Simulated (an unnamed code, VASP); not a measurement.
Given: the input of a run of VASP 6.6.1 on GaB.

File INCAR:

```
SYSTEM = GaB
PREC = Accurate
ENCUT = 500
EDIFF = 1E-6
ISMEAR = -1
SIGMA = 0.05
LREAL = .FALSE.
LASPH = .TRUE.
NELM = 120
ALGO = Normal
ISIF = 2
LWAVE = .FALSE.
LCHARG = .FALSE.
GGA = PE
NBANDS = 15
GGA_COMPAT = .FALSE.
```

The input KPOINTS:

```
Automatic mesh
0
G
  10 10 8
  0 0 0
```

File POSCAR:

```
GaB
1.0
    2.6815025236      0.0000000000      0.0000000000
    0.0000000000      2.6815025236      0.0000000000
    0.0000000000      0.0000000000      3.1924720708
Ga B
1 1
Direct
    0.5000000000      0.5000000000      0.5000000000
    0.0000000000      0.0000000000      0.0000000000
```

Potentials or basis: VASP PAW PBE potentials, release 64 (Ga_d, B).

Command:

```console
$ cat potpaw_PBE.64/Ga_d/POTCAR potpaw_PBE.64/B/POTCAR > POTCAR
$ mpirun -np 1 vasp_std > vasp.out
```

Question: Set up the same calculation for the unnamed code. Potentials there: all-electron LAPW, scalar-relativistic.

Answer: As run (the cutoff follows the program's own potentials):

input.yaml

```yaml
crystal:
  lattice:
    - [2.6815025236, 0.0, 0.0]
    - [0.0, 2.6815025236, 0.0]
    - [0.0, 0.0, 3.1924720708]
  atoms:
    - { symbol: Ga, position: [0.5, 0.5, 0.5] }
    - { symbol: B, position: [0.0, 0.0, 0.0] }
kpoints:
  mp_grid: { grid: [10, 10, 8] }
scf:
  occupations: { method: fermi_dirac, width: 0.05 }
hamiltonian:
  xc: pbe
  pseudopotentials: { kind: all_electron, lapw: { basis_error: 0.0005 } }
output:
  forces: true
  stress: true
  eigenvalues: true
```

Potentials or basis: all-electron LAPW, scalar-relativistic.

Run with:

```console
$ dft run input.yaml --threads 1 --pin off --max-ram 3072MiB --backend cpu --events-out ev --progress --plain --runs-dir out
```

Both were run:

|  | VASP | unnamed code | unnamed code less VASP |
| --- | --- | --- | --- |
| gap on the k mesh at the Fermi level (eV) | none | none | - |
| pressure (GPa) | 4.6 | 4.5 | -0.14 |
| traceless stress, the component that is largest in VASP (GPa) | 0.13 | 0.15 | +0.019 |

A gap of «none» marks a metal or a gap that the smearing closes. The unnamed code ran all-electron here, and VASP with PAW potentials.

Time and hardware:

|  | VASP | unnamed code |
| --- | --- | --- |
| wall time | not given | 11 s |
| run on | 1 core | 1 thread |
| processor | Intel Xeon 8481C | Arm Neoverse V2 |
| launch command | `mpirun -np 1 vasp_std > vasp.out` | `dft run input.yaml --threads 1 --pin off --max-ram 3072MiB --backend cpu --events-out ev --progress --plain --runs-dir out` |

Each run was timed once on a host shared with other jobs, which can slow it. A run may also have computed things that aren't shown. The unnamed code was a development build.
